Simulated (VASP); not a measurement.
Wanted: the native input for a VASP 6.6.1 run.

```
Task                               : single point
Functional                         : HSE06
Potentials or basis                : VASP PAW PBE potentials, release 64 (Rb_sv)
Cutoff                             : 400 eV
k mesh                             : 3 × 3 × 3
Occupations                        : gaussian, width 0.0706 eV
Spin                               : no spin polarisation
Dipole correction                  : no
Grid for exact exchange (PRECFOCK) : Normal
Further INCAR settings             : ALGO = Normal; EDIFF = 1e-06; NBANDS = 10
Share of exact exchange            : 0.25
Screening parameter                : 0.2079 1/Å
```

Crystal: Rb.

```
Rb
1.0
     0.00000    2.84706    2.84706
     2.84706    0.00000    2.84706
     2.84706    2.84706    0.00000
Rb
1
Cartesian
  0.0000 0.0000 0.0000
```

This isn't the form of Rb at room conditions, which is bcc.

The input as run:

POSCAR

```
Rb
1.0
    0.0000000000      2.8470630000      2.8470630000
    2.8470630000      0.0000000000      2.8470630000
    2.8470630000      2.8470630000      0.0000000000
Rb
1
Direct
    0.0000000000      0.0000000000      0.0000000000
```

INCAR.step1

```
  PREC = Accurate
  ENCUT = 400
  EDIFF = 1E-5
  ISMEAR = 0
  SIGMA = 0.0706
  LREAL = F
  LASPH = T
  NELM = 120
  ALGO = Normal
  ISIF = 2
  LWAVE = T
  LCHARG = F
  GGA = PE
  NBANDS = 10
  GGA_COMPAT = F
```

INCAR.step2

```
  PREC = Accurate
  ENCUT = 400
  EDIFF = 1E-6
  ISMEAR = 0
  SIGMA = 0.0706
  LREAL = F
  LASPH = T
  NELM = 120
  ALGO = Normal
  ISIF = 2
  LWAVE = F
  LCHARG = F
  GGA = PE
  LHFCALC = T
  HFSCREEN = 0.2079
  PRECFOCK = Normal
  ISTART = 1
  NBANDS = 10
  GGA_COMPAT = F
```

KPOINTS

```
regular mesh
0
Gamma
  3 3 3
```

Potentials or basis: VASP PAW PBE potentials, release 64 (Rb_sv).

The run is started by

```console
$ cat potpaw_PBE.64/Rb_sv/POTCAR > POTCAR
$ cp INCAR.step1 INCAR
$ mpirun -np 1 vasp_std > vasp.out
$ cp INCAR.step2 INCAR
$ mpirun -np 1 vasp_std > vasp.out
```

Results of the run:

```
Pressure               : 6.4 GPa
Band gap on the k mesh : zero (an odd number of electrons rules out a gap without spin polarisation)
```

Caveat: the k points lie up to 0.64 Å⁻¹ apart, too coarse for converged energies and pressures of a metal; the PAW data sets were made with another functional, which shifts forces and pressure a little.

It took 24 s on 1 thread of AMD EPYC 7R13 Processor (Zen 3) (shared host), peak memory 0.22 GiB.
